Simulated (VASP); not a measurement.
Set up this calculation in VASP 6.6.1, as the native input.

| Item | Value |
| --- | --- |
| Task | relaxation of cell and atoms |
| Functional | PBE |
| Potentials or basis | VASP PAW PBE potentials, release 64 (Mg, Se) |
| Cutoff | 600 eV |
| k mesh | 3 × 3 × 3 |
| Occupations | gaussian, width 0.2 eV |
| Spin | no spin polarisation |
| Dipole correction | no |
| Further INCAR settings | ALGO = Normal; EDIFF = 1e-07; IBRION = 2; EDIFFG = -0.08; NSW = 36; ISIF = 3 |

The structure of Mg7Se lies in POSCAR:

```
Mg7Se
1.0
    6.5408008100      0.0000000000      0.0000000000
   -3.2704004100      5.6644996600      0.0000000000
    0.0000000000      0.0000000000      5.2988071200
Mg Se
7 1
Direct
    0.1665937900      0.3331875700      0.5000000000
    0.6668124300      0.8334062100      0.5000000000
    0.1665937900      0.8334062100      0.5000000000
    0.8321114600      0.1678885400      0.0000000000
    0.3357770800      0.1678885400      0.0000000000
    0.8321114600      0.6642229200      0.0000000000
    0.3333333300      0.6666666700      0.0000000000
    0.6666666700      0.3333333300      0.5000000000
```

The cell was generated, and may not be a known phase.

The input as run:

INCAR

```
SYSTEM = Mg7Se
PREC     = Accurate       ! precision mode
ENCUT    = 600            ! plane-wave cutoff, eV
EDIFF    = 1E-7           ! SCF threshold, eV
ISMEAR   = 0              ! smearing method
SIGMA    = 0.2            ! smearing width, eV
LREAL    = .FALSE.        ! projectors in reciprocal space
LASPH    = .TRUE.         ! aspherical terms in the spheres
NELM     = 120            ! most SCF steps
ALGO     = Normal         ! electronic algorithm
ISIF     = 3              ! what is computed and relaxed
LWAVE    = .FALSE.        ! write WAVECAR
LCHARG   = .FALSE.        ! write CHGCAR
GGA      = PE             ! functional
IBRION   = 2              ! ionic algorithm
NSW      = 36             ! ionic steps
EDIFFG   = -0.08          ! ionic threshold
GGA_COMPAT= .FALSE.      
NELMIN   = 4
```

KPOINTS

```
Automatic mesh
0
G
  3 3 3
  0 0 0
```

Potentials or basis: VASP PAW PBE potentials, release 64 (Mg, Se).

Command:

```bash
$ cat potpaw_PBE.64/Mg/POTCAR potpaw_PBE.64/Se/POTCAR > POTCAR
$ mpirun -np 1 vasp_std > vasp.out
```

It gave:

- Relaxed volume: 22.24 Å³/atom
- Relaxed cell: a = 6.106 Å, b = 6.106 Å, c = 5.510 Å, α = 90.00°, β = 90.00°, γ = 120.00°
- Space group after relaxing (to 0.1 Å): P-6m2 (No. 187)
- Energy gained by relaxing: 46.7 meV/atom
- Ionic steps: 7
- Pressure after relaxing: 0.5 GPa
- Largest force after relaxing: 0.048 eV/Å
- Band gap on the k mesh: zero (bands 10 and 11 overlap by 0.66 eV)

Caveat: the k points lie up to 0.40 Å⁻¹ apart in the final cell, too coarse for converged energies and pressures of a metal; semilocal functionals underestimate gaps, and a narrow one can read as zero; the relaxation stopped at a loose force limit of 0.08 eV/Å, so its end isn't a converged minimum.

Wall time 3.7 min on 1 thread of Intel Xeon 8481C (shared host), peak memory 0.36 GiB.
